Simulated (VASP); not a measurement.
A run of VASP 6.6.1 is set up as follows.

The input POSCAR:

```
Zr3Co2As4
1.0
    0.0000000000      3.9926800000      0.0000000000
    7.5091350000     -1.9963400000      0.0000000000
    2.5215350000      0.0000000000     -5.8982580000
Zr Co As
3 2 4
Direct
    0.1437000000      0.2874000000      0.4185600000
    0.8563000000      0.7126000000      0.5814400000
    0.0000000000      0.0000000000      0.0000000000
    0.3283800000      0.6567600000      0.9634100000
    0.6716200000      0.3432400000      0.0365900000
    0.2063800000      0.4127600000      0.8326700000
    0.7936200000      0.5872400000      0.1673300000
    0.4889500000      0.9779000000      0.6797200000
    0.5110500000      0.0221000000      0.3202800000
```

Contents of INCAR.step1:

```
SYSTEM = Zr3Co2As4
  PREC = Accurate
  ENCUT = 520
  ISMEAR = -1
  SIGMA = 0.1172
  LREAL = .False.
  LASPH = .True.
  NELM = 100
  NBANDS = 47
  GGA = PE
  ALGO = Normal
  EDIFF = 1E-4
  LWAVE = .True.
  LCHARG = .False.
```

File INCAR.step2:

```
SYSTEM = Zr3Co2As4
  PREC = Accurate
  ENCUT = 520
  EDIFF = 1E-6
  ISMEAR = -1
  SIGMA = 0.1172
  LREAL = .False.
  LASPH = .True.
  NELM = 100
  ALGO = Normal
  ISIF = 2
  LWAVE = .False.
  LCHARG = .False.
  METAGGA = R2SCAN
  LMIXTAU = .True.
  NBANDS = 47
  ISTART = 1
```

The input KPOINTS:

```
regular mesh
0
Gamma
  6 6 4
  0 0 0
```

Potentials or basis: VASP PAW PBE potentials, release 64 (Zr_sv, Co, As).

Launch:

```bash
$ cat potpaw_PBE.64/Zr_sv/POTCAR potpaw_PBE.64/Co/POTCAR potpaw_PBE.64/As/POTCAR > POTCAR
$ cp INCAR.step1 INCAR
$ mpirun -np 1 vasp_std > vasp.out
$ cp INCAR.step2 INCAR
$ mpirun -np 1 vasp_std > vasp.out
```

Predict the band gap on the k mesh.

zero (bands 37 and 38 overlap by 0.43 eV).

Predict the largest force.

4.772 eV/Å.

Predict the pressure.

-11.3 GPa.

Forces in eV/Å, atoms in the order of the input:
```
Zr   0.142  0.000  0.245
Zr  -0.142  0.000 -0.245
Zr   0.000  0.000  0.000
Co   0.343  0.000  0.217
Co  -0.343  0.000 -0.217
As  -1.132  0.000  1.474
As   1.132  0.000 -1.474
As   1.438  0.000 -4.550
As  -1.438  0.000  4.550
```

Caveat: the stress differs along the axes, from -15 to -6 GPa; the PAW data sets were made with another functional, which shifts forces and pressure a little; the run has no spin polarisation. Spin polarisation is off, so any magnetic state and its effect on volume and gap are missing.

Run time: the r2SCAN single point behind this (9 atoms in its input) took 19 min on one MPI rank of Intel Xeon 6975P-C (Granite Rapids). The host was shared with other jobs.
